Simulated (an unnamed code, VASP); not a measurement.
SiW3 in VASP and in the unnamed code

Contents of INCAR:

```
SYSTEM = SiW3
PREC = Accurate
ENCUT = 500
EDIFF = 1E-6
ISMEAR = -1
SIGMA = 0.1
LREAL = .FALSE.
LASPH = .TRUE.
NELM = 120
ALGO = Normal
ISIF = 2
LWAVE = .FALSE.
LCHARG = .FALSE.
GGA = PS
NBANDS = 31
GGA_COMPAT = .FALSE.
```

KPOINTS

```
regular mesh
0
G
  7 7 7
  0 0 0
```

Contents of POSCAR:

```
SiW3
1.0
   -2.6061750000      2.6061750000      2.6061750000
    2.6061750000     -2.6061750000      2.6061750000
    2.6061750000      2.6061750000     -2.6061750000
Si W
1 3
Direct
    0.0000000000      0.0000000000      0.0000000000
    0.5000000000      0.5000000000      0.0000000000
    0.5000000000      0.0000000000      0.5000000000
    0.0000000000      0.5000000000      0.5000000000
```

Input for the unnamed code:

```yaml
crystal:
  lattice:
    bravais: bcc
    a: 5.21235
  space_group: 229
  atoms:
    - { symbol: Si, position: [0.0, 0.0, 0.0] }
    - { symbol: W, position: [0.0, 0.0, 0.5] }
  reduce_to_primitive: true
basis:
  ecutwfc: 510.0
kpoints:
  mp_grid:
    grid: [7, 7, 7]
hamiltonian:
  xc: pbesol
  pseudopotentials:
    kind: paw
scf:
  occupations:
    method: fermi_dirac
output:
  stress: true
```

Alike in both runs: task single point; functional PBEsol; k mesh 7 × 7 × 7; no spin polarisation.

|  | VASP | unnamed code |
| --- | --- | --- |
| version | VASP 6.6.1 | unnamed code |
| potentials or method | VASP PAW PBE potentials, release 64 (Si, W_sv), cutoff 500 eV | plane waves, PAW |
| occupations | fermi-dirac, width 0.1 eV | fermi-dirac |
| valence electrons in the cell | 46 | 46 |

|  | VASP | unnamed code | unnamed code less VASP |
| --- | --- | --- | --- |
| pressure (GPa) | -6.1 | -6.5 | -0.43 |

VASP's potentials were made for PBE, not for PBEsol.

Neither program's run includes spin-orbit coupling.
